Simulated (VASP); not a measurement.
Crystal: La.

```
La
1.0
     6.68930    0.00000    0.00000
     0.00000    6.68930    0.00000
     0.00000    0.00000    6.68930
La
8
Direct
  0.00000 0.00000 0.00000
  0.50000 0.50000 0.50000
  0.25000 0.00000 0.50000
  0.75000 0.00000 0.50000
  0.50000 0.25000 0.00000
  0.50000 0.75000 0.00000
  0.00000 0.50000 0.25000
  0.00000 0.50000 0.75000
```

* Program: VASP 6.6.1
* Task: relaxation of cell and atoms
* Functional: PBEsol
* Potentials or basis: VASP PAW PBE potentials, release 64 (La)
* Cutoff: 600 eV
* k mesh: 4 × 4 × 4
* Occupations: fermi-dirac, width 0.1 eV
* Spin: no spin polarisation

At the start: pressure -2.4 GPa; volume 37.42 Å³/atom.

Problem. Where does the relaxation end?

Solution. Over 3 steps the energy falls by 29.1 meV/atom and the volume is 33.86 Å³/atom (-9.5 %); space group Pm-3n (No. 223, to 0.1 Å) before and after.

The path:
| step | energy change (eV) | largest force (eV/Å) | pressure (GPa) | volume (Å³) |
| --- | --- | --- | --- | --- |
| 1 | 0.0000 | 0.0000 | -2.44 | 299.32 |
| 2 | -0.2260 | 0.0000 | -0.47 | 275.31 |
| 3 | -0.2330 | 0.0000 | -0.02 | 270.87 |

Final structure:
```cif
data_structure
_symmetry_space_group_name_H-M 'P 1'
_symmetry_Int_Tables_number 1
_cell_length_a 6.4703
_cell_length_b 6.4703
_cell_length_c 6.4703
_cell_angle_alpha 90.000
_cell_angle_beta 90.000
_cell_angle_gamma 90.000
_cell_volume 270.87
loop_
_atom_site_label
_atom_site_type_symbol
_atom_site_fract_x
_atom_site_fract_y
_atom_site_fract_z
_atom_site_occupancy
La1 La 0.00000 0.00000 0.00000 1
La2 La 0.50000 0.50000 0.50000 1
La3 La 0.25000 0.00000 0.50000 1
La4 La 0.75000 0.00000 0.50000 1
La5 La 0.50000 0.25000 0.00000 1
La6 La 0.50000 0.75000 0.00000 1
La7 La 0.00000 0.50000 0.25000 1
La8 La 0.00000 0.50000 0.75000 1
```

Caveat: the PAW data sets were made with another functional, which shifts forces and pressure a little.

Timing: the PBEsol cell relaxation behind this (8 atoms in its input) took 31 min on one MPI rank of Intel Xeon 8481C. The command was `mpirun -np 1 vasp_std > vasp.out`. The host was shared, so the time is rough.
